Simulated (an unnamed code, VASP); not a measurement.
# One calculation of Sc, two programs

INCAR

```
SYSTEM = Sc
ALGO = Normal
EDIFF = 1E-7
ENCUT = 520
GGA = PE
ISIF = 2
ISMEAR = -1
LASPH = .True.
LCHARG = .False.
LREAL = .False.
LWAVE = .False.
NBANDS = 18
NELM = 60
PREC = Accurate
SIGMA = 0.08
```

KPOINTS

```
k-points
0
Gamma
  12 12 12
  0 0 0
```

The input POSCAR:

```
Sc
1.0
    0.0000000000      2.9814243479      2.9814243479
    2.9814243479      0.0000000000      2.9814243479
    2.9814243479      2.9814243479      0.0000000000
Sc
2
Direct
   -0.1250000000     -0.1250000000     -0.1250000000
    0.1250000000      0.1250000000      0.1250000000
```

Input for the unnamed code:

```yaml
crystal:
  lattice:
    - [0.0, 2.9814243479, 2.9814243479]
    - [2.9814243479, 0.0, 2.9814243479]
    - [2.9814243479, 2.9814243479, 0.0]
  atoms:
    - { symbol: Sc, position: [-0.125, -0.125, -0.125] }
    - { symbol: Sc, position: [0.125, 0.125, 0.125] }
kpoints:
  mp_grid: { grid: [12, 12, 12] }
scf:
  occupations: { method: fermi_dirac, width: 0.08 }
hamiltonian:
  xc: pbe
  pseudopotentials: { kind: all_electron, lapw: { basis_error: 0.001 } }
output:
  forces: true
  stress: true
  eigenvalues: true
  populations: true
```

Change from the starting cell: volume scaled by 0.76, LAPW.

Alike in both runs: task single point; functional PBE; k mesh 12 × 12 × 12; occupations fermi-dirac, width 0.08 eV; no spin polarisation.

```csv
,VASP,unnamed code
version,VASP 6.6.1,unnamed code
potentials or method,"VASP PAW PBE potentials, release 64 (Sc_sv), cutoff 520 eV","all-electron LAPW, scalar-relativistic"
```

|  | VASP | unnamed code | unnamed code less VASP |
| --- | --- | --- | --- |
| pressure (GPa) | 4.1 | 4.0 | -0.13 |

The unnamed code ran all-electron here, and VASP with PAW potentials.

How long it took:

- unnamed code: 9.3 s of wall time on 1 thread of an Intel Xeon 6975P-C (Granite Rapids), started by `dft run input.yaml --threads 1 --pin off --max-ram 2048MiB --backend cpu --events-out ev --progress --plain --runs-dir out`.

Each run was timed once on a host shared with other jobs, which can slow it. A run may also have computed things that aren't shown. The unnamed code was a development build.
